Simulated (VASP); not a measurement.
# AlRu (Pm-3m) in VASP: notebook

Aim: see how the results for AlRu move with the level of theory and the settings. Levels: PBEsol+D3(BJ), PBE. Tasks: single point.

All numbers are computed with VASP 6.6.1; they aren't measurements. Logs are shortened: lines on timing, memory, paths and dates and some standing lists are left out, and cuts for length are marked.

### Step 1. The cell of the first run

The structure is cubic, space group Pm-3m (No. 221). The conventional cell has a = 2.949 Å, b = 2.949 Å, c = 2.949 Å, α = 90.00°, β = 90.00°, γ = 90.00°. Ru (site symmetry m-3m) has 8 Al at 2.55 Å and 6 Ru at 2.95 Å within 3.4 Å. Within 3.4 Å of Al (site symmetry m-3m) lie 8 Ru at 2.55 Å and 6 Al at 2.95 Å.

### Step 2. Single point, PBEsol+D3(BJ)

Input file INCAR:

```
SYSTEM = AlRu
PREC = Accurate
ENCUT = 500
EDIFF = 1E-6
ISMEAR = -1
SIGMA = 0.05
LREAL = .False.
LASPH = .True.
NELM = 120
ALGO = Normal
ISIF = 2
LWAVE = .False.
LCHARG = .False.
GGA = PS
IVDW = 12
NBANDS = 16
GGA_COMPAT = .False.
```

Input file KPOINTS:

```
regular mesh
0
Gamma
  9 9 9
  0 0 0
```

Input file POSCAR:

```
AlRu
1.0
    2.9490222401      0.0000000000      0.0000000000
    0.0000000000      2.9490222401      0.0000000000
    0.0000000000      0.0000000000      2.9490222401
Ru Al
1 1
Direct
    0.5000000000      0.5000000000      0.5000000000
    0.0000000000      0.0000000000      0.0000000000
```

Potentials or basis: VASP PAW PBE potentials, release 64 (Ru_pv, Al).

Run with:

```sh
cat potpaw_PBE.64/Ru_pv/POTCAR potpaw_PBE.64/Al/POTCAR > POTCAR
mpirun -np 1 vasp_std > vasp.out
```

OUTCAR:

```text
SYSTEM = AlRu
   PREC = Accurate
   ENCUT = 500
   EDIFF = 1E-6
   ISMEAR = -1
   LREAL = .False.
   LASPH = .True.
   NELM = 120
   ISIF = 2
   GGA = PS
   IVDW = 12
 IVDW          = 12

 ion  position               nearest neighbor table
   1  0.500  0.500  0.500-   2 2.55   2 2.55   2 2.55   2 2.55   2 2.55   2 2.55   2 2.55   2 2.55

   2  0.000  0.000  0.000-   1 2.55   1 2.55   1 2.55   1 2.55   1 2.55   1 2.55   1 2.55   1 2.55

  LATTYP: Found a simple cubic cell.
 ALAT       =     2.9490222401

  Lattice vectors:

 A1 = (   2.9490222401,   0.0000000000,   0.0000000000)
 A2 = (   0.0000000000,   2.9490222401,   0.0000000000)
 A3 = (   0.0000000000,   0.0000000000,   2.9490222401)

Analysis of symmetry for initial positions (statically):
=====================================================================
 Subroutine PRICEL returns:
 Original cell was already a primitive cell.

 Routine SETGRP: Setting up the symmetry group for a
 simple cubic supercell.

 Subroutine GETGRP returns: Found 48 space group operations
 (whereof 48 operations were pure point group operations)
 out of a pool of 48 trial point group operations.

The static configuration has the point symmetry O_h .

Analysis of symmetry for dynamics (positions and initial velocities):
=====================================================================
 Subroutine PRICEL returns:
 Original cell was already a primitive cell.

 Routine SETGRP: Setting up the symmetry group for a
 simple cubic supercell.

 Subroutine GETGRP returns: Found 48 space group operations
 (whereof 48 operations were pure point group operations)
 out of a pool of 48 trial point group operations.

The dynamic configuration has the point symmetry O_h .

 Subroutine INISYM returns: Found 48 space group operations
 (whereof 48 operations are pure point group operations),
 and found     1 'primitive' translations

----------------------------------------------------------------------------------------

                                     Primitive cell

  volume of cell :      25.6469

  direct lattice vectors                    reciprocal lattice vectors
     2.949022240  0.000000000  0.000000000     0.339095442  0.000000000  0.000000000
     0.000000000  2.949022240  0.000000000     0.000000000  0.339095442  0.000000000
     0.000000000  0.000000000  2.949022240     0.000000000  0.000000000  0.339095442

  length of vectors
     2.949022240  2.949022240  2.949022240     0.339095442  0.339095442  0.339095442

  position of ions in fractional coordinates (direct lattice)
     0.500000000  0.500000000  0.500000000
     0.000000000  0.000000000  0.000000000

  ion indices of the primitive-cell ions
   primitive index   ion index
                 1           1
                 2           2

----------------------------------------------------------------------------------------

 KPOINTS: regular mesh

Automatic generation of k-mesh.
 Grid dimensions read from file:
 generate k-points for:    9    9    9

 Generating k-lattice:

  Cartesian coordinates                     Fractional coordinates (reciprocal lattice)
     0.037677271  0.000000000  0.000000000     0.111111111  0.000000000  0.000000000
     0.000000000  0.037677271  0.000000000     0.000000000  0.111111111  0.000000000
     0.000000000  0.000000000  0.037677271     0.000000000  0.000000000  0.111111111

  Length of vectors
     0.037677271  0.037677271  0.037677271

  Shift w.r.t. Gamma in fractional coordinates (k-lattice)
     0.000000000  0.000000000  0.000000000

 Subroutine IBZKPT returns following result:
 ===========================================

 Found     35 irreducible k-points:

 Following reciprocal coordinates:
            Coordinates               Weight
  0.000000  0.000000  0.000000      1.000000
  0.111111  0.000000  0.000000      6.000000
  0.222222  0.000000  0.000000      6.000000
  0.333333  0.000000  0.000000      6.000000
  0.444444  0.000000  0.000000      6.000000
  0.111111  0.111111  0.000000     12.000000
[... 16 lines left out ...]
  0.333333  0.333333  0.111111     24.000000
  0.444444  0.333333  0.111111     48.000000
 [... further k-points ...]
   k-points           NKPTS =     35   k-points in BZ     NKDIM =     35   number of bands    NBANDS=     16
   number of dos      NEDOS =    301   number of ions     NIONS =      2
   total plane-waves  NPLWV =  13824
   dimension x,y,z NGX =    24 NGY =   24 NGZ =   24
   dimension x,y,z NGXF=    48 NGYF=   48 NGZF=   48
   ions per type =               1   1
   NGX,Y,Z   is equivalent  to a cutoff of  13.53, 13.53, 13.53 a.u.
   NGXF,Y,Z  is equivalent  to a cutoff of  27.06, 27.06, 27.06 a.u.
 SYSTEM =  AlRu
   PREC   = accura    normal or accurate (medium, high low for compatibility)
   ISTART =      0    job   : 0-new  1-cont  2-samecut
   ICHARG =      2    charge: 1-file 2-atom 10-const
   ISPIN  =      1    spin polarized calculation?
   LNONCOLLINEAR =      F non collinear calculations
   LSORBIT =      F    spin-orbit coupling
   LASPH  =      T    aspherical Exc in radial PAW
   ENCUT  =  500.0 eV  36.75 Ry    6.06 a.u.   5.38  5.38  5.38*2*pi/ulx,y,z
   NELM   =    120;   NELMIN=  2; NELMDL= -5     # of ELM steps
   EDIFF  = 0.1E-05   stopping-criterion for ELM
   LREAL  =      F    real-space projection
[... 7 lines left out ...]
   TEBEG  =    0.0;   TEEND  =   0.0 temperature during run
   PSTRESS=    0.0 pullay stress
   NELECT =      17.0000    total number of electrons
   NUPDOWN=      -1.0000    fix difference up-down
   EMIN   =  10.00;   EMAX   =-10.00  energy-range for DOS
   EFERMI =   0.00;   METHOD = LEGACY
   ISMEAR =    -1;   SIGMA  =   0.05  broadening in eV -4-tet -1-fermi 0-gaus
   EFERMI_NEDOS =   21; number of points for ismear=-14 and -15
   IALGO  =     38    algorithm
   IMIX   =      4    mixing-type and parameters
     AMIX     =   0.40;   BMIX     =  1.00
     AMIX_MAG =   1.60;   BMIX_MAG =  1.00
  volume/ion in A,a.u.               =      12.82        86.54
  Fermi-wavevector in a.u.,A,eV,Ry     =   1.427402  2.697399 27.721566  2.037478
  Thomas-Fermi vector in A             =   2.547576
   LORBIT       =      0    0 simple, 1 ext, 2 COOP (PROOUT), +10 PAW based schemes
   GGA     = PS    functional components
   LHFCALC =     F    Hartree Fock is set to
   AEXX    =    0.0000 exact exchange contribution
   IVDW    =    12    specifies the selected vdW correction
   LEPSILON=     F    determine dielectric tensor
   LRPA    =     F    only Hartree local field effects (RPA)
 non-spin polarized calculation
  energy-cutoff  :      500.00
  volume of cell :       25.65
 maximum number of plane-waves:       666
 NGX is ok and might be reduce to    24

 number of electron      16.9999999 magnetization

 Free energy of the ion-electron system (eV)
  ---------------------------------------------------
  ext. energy  EPLUGINS =         0.00000000
  ---------------------------------------------------
  free energy    TOTEN  =       -15.51079614 eV

  energy without entropy =      -15.49666277  energy(sigma->0) =      -15.50372946

 E-fermi :  11.1313     XC(G=0): -12.9125

 val. band max:       11.1172918017   @ k =   0.4444   0.4444   0.1111
 cond. band min:      11.1342049070   @ k =   0.4444   0.1111   0.1111
 fundamental gap:      0.0169131053
 Fermi energy:        11.1313337023

 k-point     1 :       0.0000    0.0000    0.0000
  band No.  band energies     occupation
      1     -30.5370      2.00000
      2     -30.5370      2.00000
      3     -30.5370      2.00000
      4       1.2774      2.00000
      5       7.3766      2.00000
      6       7.3766      2.00000
[... 8 lines left out ...]
     15      23.1556      0.00000
     16      27.1267      0.00000

 k-point     2 :       0.1111    0.0000    0.0000
  band No.  band energies     occupation
      1     -30.5663      2.00000
      2     -30.5345      2.00000
      3     -30.5345      2.00000
      4       1.5230      2.00000
      5       7.4635      2.00000
      6       7.4645      2.00000
[... 8 lines left out ...]
     15      23.2728      0.00000
     16      27.8823      0.00000

 k-point     3 :       0.2222    0.0000    0.0000
  band No.  band energies     occupation
      1     -30.6401      2.00000
      2     -30.5282      2.00000
      3     -30.5282      2.00000
      4       2.2304      2.00000
      5       7.5586      2.00000
      6       7.6965      2.00000
[... 8 lines left out ...]
     15      24.2376      0.00000
     16      28.6333      0.00000

 k-point     4 :       0.3333    0.0000    0.0000
  band No.  band energies     occupation
      1     -30.7231      2.00000
      2     -30.5211      2.00000
      3     -30.5211      2.00000
      4       3.3174      2.00000
      5       7.1880      2.00000
      6       7.9879      2.00000
[... 8 lines left out ...]
     15      24.7311      0.00000
     16      26.6346      0.00000

 k-point     5 :       0.4444    0.0000    0.0000
  band No.  band energies     occupation
      1     -30.7767      2.00000
      2     -30.5164      2.00000
      3     -30.5164      2.00000
      4       4.6386      2.00000
      5       6.1397      2.00000
      6       8.1971      2.00000
[... 8 lines left out ...]
     15      24.8620      0.00000
     16      24.9057      0.00000

 k-point     6 :       0.1111    0.1111    0.0000
  band No.  band energies     occupation
      1     -30.5650      2.00000
      2     -30.5624      2.00000
      3     -30.5320      2.00000
      4       1.7639      2.00000
      5       7.5402      2.00000
      6       7.5715      2.00000
[... 8 lines left out ...]
     15      23.6500      0.00000
     16      28.4724      0.00000

 k-point     7 :       0.2222    0.1111    0.0000
  band No.  band energies     occupation
      1     -30.6371      2.00000
      2     -30.5570      2.00000
      3     -30.5257      2.00000
      4       2.4557      2.00000
      5       7.6446      2.00000
      6       7.8050      2.00000
[... 8 lines left out ...]
     15      24.8784      0.00000
     16      27.7790      0.00000

 k-point     8 :       0.3333    0.1111    0.0000
  band No.  band energies     occupation
      1     -30.7197      2.00000
      2     -30.5494      2.00000
      3     -30.5186      2.00000
      4       3.5138      2.00000
      5       7.2377      2.00000
      6       8.0989      2.00000
[... 8 lines left out ...]
     15      25.4972      0.00000
     16      25.9625      0.00000

 k-point     9 :       0.4444    0.1111    0.0000
  band No.  band energies     occupation
      1     -30.7730      2.00000
      2     -30.5445      2.00000
      3     -30.5139      2.00000
      4       4.8077      2.00000
      5       6.1664      2.00000
      6       8.3314      2.00000
[... 8 lines left out ...]
     15      23.7090      0.00000
     16      24.7035      0.00000
[... 172 lines left out ...]
 k-point    19 :       0.4444    0.1111    0.1111
  band No.  band energies     occupation
      1     -30.7694      2.00000
      2     -30.5427      2.00000
      3     -30.5411      2.00000
      4       4.9515      2.00000
      5       6.2561      2.00000
      6       8.4517      2.00000
[... 8 lines left out ...]
     15      23.1611      0.00000
     16      25.6793      0.00000

 k-point    20 :       0.2222    0.2222    0.1111
  band No.  band energies     occupation
      1     -30.6294      2.00000
      2     -30.6237      2.00000
      3     -30.5477      2.00000
      4       3.2921      2.00000
      5       7.8616      2.00000
      6       8.1501      2.00000
[... 8 lines left out ...]
     15      25.6886      0.00000
     16      25.7925      0.00000

 k-point    21 :       0.3333    0.2222    0.1111
  band No.  band energies     occupation
      1     -30.7078      2.00000
      2     -30.6178      2.00000
      3     -30.5402      2.00000
      4       4.1938      2.00000
      5       7.4356      2.00000
      6       8.3889      2.00000
[... 8 lines left out ...]
     15      24.2640      0.00000
     16      26.3572      0.00000

 k-point    22 :       0.4444    0.2222    0.1111
  band No.  band energies     occupation
      1     -30.7602      2.00000
      2     -30.6123      2.00000
      3     -30.5353      2.00000
      4       5.1731      2.00000
      5       6.6105      2.00000
      6       8.5813      2.00000
[... 8 lines left out ...]
     15      23.3465      0.00000
     16      25.4675      0.00000

 k-point    23 :       0.3333    0.3333    0.1111
  band No.  band energies     occupation
      1     -30.7001      2.00000
      2     -30.6957      2.00000
      3     -30.5327      2.00000
      4       4.7833      2.00000
      5       7.3388      2.00000
      6       8.5908      2.00000
[... 8 lines left out ...]
     15      25.0299      0.00000
     16      26.0779      0.00000

 k-point    24 :       0.4444    0.3333    0.1111
  band No.  band energies     occupation
      1     -30.7496      2.00000
      2     -30.6915      2.00000
      3     -30.5277      2.00000
      4       5.1786      2.00000
      5       7.2720      2.00000
      6       8.5648      2.00000
[... 8 lines left out ...]
     15      24.6356      0.00000
     16      25.0844      0.00000

 [... further k-points ...]

------------------------ aborting loop because EDIFF is reached ----------------------------------------

 Edisp (eV)   -1.01801

 E8    (eV) :    -0.6896

  FORCE on cell =-STRESS in cart. coord.  units (eV):
  Direction    XX          YY          ZZ          XY          YZ          ZX
  --------------------------------------------------------------------------------------
  -------------------------------------------------------------------------------------
  Total       0.01357     0.01357     0.01357    -0.00000    -0.00000     0.00000
  in kB       0.84754     0.84754     0.84754    -0.00000    -0.00000     0.00000
  external pressure =        0.85 kB  Pullay stress =        0.00 kB

 VOLUME and BASIS-vectors are now :
 -----------------------------------------------------------------------------
  energy-cutoff  :      500.00
  volume of cell :       25.65
      direct lattice vectors                 reciprocal lattice vectors
     2.949022240  0.000000000  0.000000000     0.339095442  0.000000000  0.000000000
     0.000000000  2.949022240  0.000000000     0.000000000  0.339095442  0.000000000
     0.000000000  0.000000000  2.949022240     0.000000000  0.000000000  0.339095442

 POSITION                                       TOTAL-FORCE (eV/Angst)
 -----------------------------------------------------------------------------------
      1.47451      1.47451      1.47451         0.000000      0.000000      0.000000
      0.00000      0.00000      0.00000         0.000000      0.000000      0.000000
 -----------------------------------------------------------------------------------
    total drift:                                0.000000     -0.000000     -0.000000

  FREE ENERGIE OF THE ION-ELECTRON SYSTEM (eV)
  ---------------------------------------------------
  free  energy   TOTEN  =       -16.5288070427 eV

  energy  without entropy=      -16.5146736748  energy(sigma->0) =      -16.52174036
```

Wall time 9.3 s (1 thread of Intel Xeon 8259CL, shared host); peak memory 0.15 GiB.

Results:

* Free energy: -16.5288 eV
* Pressure: 0.1 GPa
* Band gap on the k mesh: zero (an odd number of electrons rules out a gap without spin polarisation)
* Dispersion energy per atom: -0.509 eV

Caveat: the PAW data sets were made with another functional, which shifts forces and pressure a little.

(Part 1 of 2 ends here.)
